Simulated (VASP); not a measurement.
# CuO2 (Cmcm) in VASP: a series of runs, part 2 of 2

VASP 6.6.1. The steps go on from the part before.

## 4. Single point, PBEsol

This run uses another cell than the first one, of 8.15 Å³/atom.

Input file INCAR:

```
SYSTEM = CuO2
PREC = Accurate ; ENCUT = 820
EDIFF = 1E-6 ; ISMEAR = -1
SIGMA = 0.05 ; LREAL = .False.
LASPH = .True. ; NELM = 120
ALGO = Normal ; ISIF = 2
LWAVE = .False. ; LCHARG = .False.
GGA = PS ; NBANDS = 40
GGA_COMPAT = .False.
```

Input file KPOINTS:

```
regular mesh
0
Gamma
  10 10 6
  0 0 0
```

Input file POSCAR:

```
CuO2
1.0
    1.4270132395     -4.5568776083      0.0000000000
    1.4270132395      4.5568776083      0.0000000000
    0.0000000000      0.0000000000      3.7595810194
Cu O
2 4
Direct
    0.1555730892      0.8444269108      0.7500000000
    0.8444269108      0.1555730892      0.2500000000
    0.7986836483      0.2013163517      0.7500000000
    0.2013163517      0.7986836483      0.2500000000
    0.5198901687      0.4801098313      0.7500000000
    0.4801098313      0.5198901687      0.2500000000
```

Potentials or basis: VASP PAW PBE potentials, release 64 (Cu_sv_GW, O).

The run is started by

```
cat potpaw_PBE.64/Cu_sv_GW/POTCAR potpaw_PBE.64/O/POTCAR > POTCAR
mpirun -np 1 vasp_std > vasp.out
```

OUTCAR:

```text
SYSTEM = CuO2
   PREC = Accurate
   ENCUT = 820
   EDIFF = 1E-6
   ISMEAR = -1
   LREAL = .False.
   LASPH = .True.
   NELM = 120
   ISIF = 2
   GGA = PS

 ion  position               nearest neighbor table
   1  0.156  0.844  0.750-   5 1.89   5 1.89   4 1.93   4 1.93   3 1.93   3 1.93
   2  0.844  0.156  0.250-   6 1.89   6 1.89   3 1.93   3 1.93   4 1.93   4 1.93
   3  0.799  0.201  0.750-   2 1.93   2 1.93   1 1.93   1 1.93
   4  0.201  0.799  0.250-   1 1.93   1 1.93   2 1.93   2 1.93
   5  0.520  0.480  0.750-   1 1.89   1 1.89   6 1.91   6 1.91
   6  0.480  0.520  0.250-   2 1.89   2 1.89   5 1.91   5 1.91

  LATTYP: Found a base centered orthorhombic cell.
 ALAT       =     2.8540264790
 B/A-ratio  =     3.1932973585
 C/A-ratio  =     1.3172901678

  Lattice vectors:

 A1 = (   1.4270132395,  -4.5568776083,   0.0000000000)
 A2 = (   1.4270132395,   4.5568776083,   0.0000000000)
 A3 = (   0.0000000000,   0.0000000000,   3.7595810194)

Analysis of symmetry for initial positions (statically):
=====================================================================
 Subroutine PRICEL returns:
[... 184 lines left out ...]
 cond. band min:       6.1722139501   @ k =   0.2000   0.1000   0.3333
 fundamental gap:      0.0118087263
 Fermi energy:         6.1721381685

 k-point     1 :       0.0000    0.0000    0.0000
  band No.  band energies     occupation
      1    -107.2568      2.00000
      2    -107.2554      2.00000
      3     -64.8469      2.00000
      4     -64.8430      2.00000
      5     -64.7661      2.00000
      6     -64.7577      2.00000
[... 1021 lines left out ...]
     39      19.5848      0.00000
     40      20.5465      0.00000

 [... further k-points ...]

------------------------ aborting loop because EDIFF is reached ----------------------------------------

  FORCE on cell =-STRESS in cart. coord.  units (eV):
  Direction    XX          YY          ZZ          XY          YZ          ZX
  --------------------------------------------------------------------------------------
  -------------------------------------------------------------------------------------
  Total        5.9301798      5.8582211      5.7829511      0.0000000      0.0000000      0.0000000
  in kB      194.3182675    191.9603492    189.4939250      0.0000000      0.0000000      0.0000000
  external PRESSURE =     191.9241806 kB  Pullay stress =       0.0000000 kB

 VOLUME and BASIS-vectors are now :
 -----------------------------------------------------------------------------
  energy-cutoff  :      820.00
  volume of cell :       48.90
      direct lattice vectors                 reciprocal lattice vectors
     1.427013239 -4.556877608  0.000000000     0.350382173 -0.109724255  0.000000000
     1.427013239  4.556877608  0.000000000     0.350382173  0.109724255  0.000000000
     0.000000000  0.000000000  3.759581019     0.000000000  0.000000000  0.265987086

 POSITION                                       TOTAL-FORCE (eV/Angst)
 -----------------------------------------------------------------------------------
      1.42701      3.13902      2.81969         0.000000      0.004501      0.000000
      1.42701     -3.13902      0.93990         0.000000     -0.004501      0.000000
      1.42701     -2.72213      2.81969         0.000000     -0.006671     -0.000000
      1.42701      2.72213      0.93990         0.000000      0.006671     -0.000000
      1.42701     -0.18127      2.81969         0.000000      0.017102     -0.000000
      1.42701      0.18127      0.93990         0.000000     -0.017102     -0.000000
 -----------------------------------------------------------------------------------
    total drift:                                0.000000      0.000000      0.000000

  FREE ENERGIE OF THE ION-ELECTRON SYSTEM (eV)
  ---------------------------------------------------
  free  energy   TOTEN  =       -29.9063737168 eV

  energy  without entropy=      -29.8654749125  energy(sigma->0) =      -29.88592431
```

stdout:

```text
POSCAR found type information on POSCAR CuO
 POSCAR found :  2 types and       6 ions
 scaLAPACK will be used
 -----------------------------------------------------------------------------
|                                                                             |
|                                                                             |
|     You enforced a specific xc type in the INCAR file but a different       |
|     I HOPE YOU KNOW WHAT YOU ARE DOING!                                     |
|                                                                             |
 -----------------------------------------------------------------------------

 LDA part: xc-table for (Slater+PW92), standard interpolation
 POSCAR, INCAR and KPOINTS ok, starting setup
 FFT: planning ... GRIDC
 FFT: planning ... GRID_SOFT
 FFT: planning ... GRID
 WAVECAR not read
 entering main loop
```

Run time: 17 min. Hardware: 1 thread of AMD EPYC 7R43 (Zen 3), shared host; peak memory 0.53 GiB.

Results:

```yaml
Free_energy: -29.9064 eV
Pressure: 19.2 GPa
Largest_force: 0.017 eV/Å
Band_gap_on_the_k_mesh: zero (bands 31 and 32 overlap by 1.12 eV)
```

Forces on the atoms (eV/Å):
```
Cu   0.000  0.005  0.000
Cu   0.000 -0.005  0.000
O    0.000 -0.007  0.000
O    0.000  0.007  0.000
O    0.000  0.017  0.000
O    0.000 -0.017  0.000
```

Caveat: the cell stands under pressure; the PAW data sets were made with another functional, which shifts forces and pressure a little; semilocal functionals often make such compounds metallic where correlation or magnetic order opens a gap, which also shifts bond lengths.

## 5. The runs side by side

```csv
cell,gap on the mesh (eV),pressure (GPa),largest force (eV/Å)
"a = 4.673, b = 4.673, c = 3.734 Å, angles 90.0, 90.0, 144.7°, 6 atoms, atomic positions A",none,29.7,0.02
"a = 5.138, b = 5.138, c = 3.740 Å, angles 90.0, 90.0, 146.8°, 6 atoms, atomic positions B",none,1.8,0.02
"a = 4.775, b = 4.775, c = 3.760 Å, angles 90.0, 90.0, 145.2°, 6 atoms, atomic positions C",none,19.2,0.02
```

Alike in all rows: task single point; level PBEsol; potentials or basis VASP PAW PBE potentials, release 64 (Cu_sv_GW, O); no spin polarisation; k mesh 10 × 10 × 6; cutoff (eV) 820; smearing fermi-dirac 0.05 eV.

Caveats: the PAW data sets were made with another functional, which shifts forces and pressure a little; semilocal functionals often make such compounds metallic where correlation or magnetic order opens a gap, which also shifts bond lengths; the cell stands under pressure (at least some runs).

Total energies depend on the potentials used, so only differences within one code and one set of settings carry meaning.
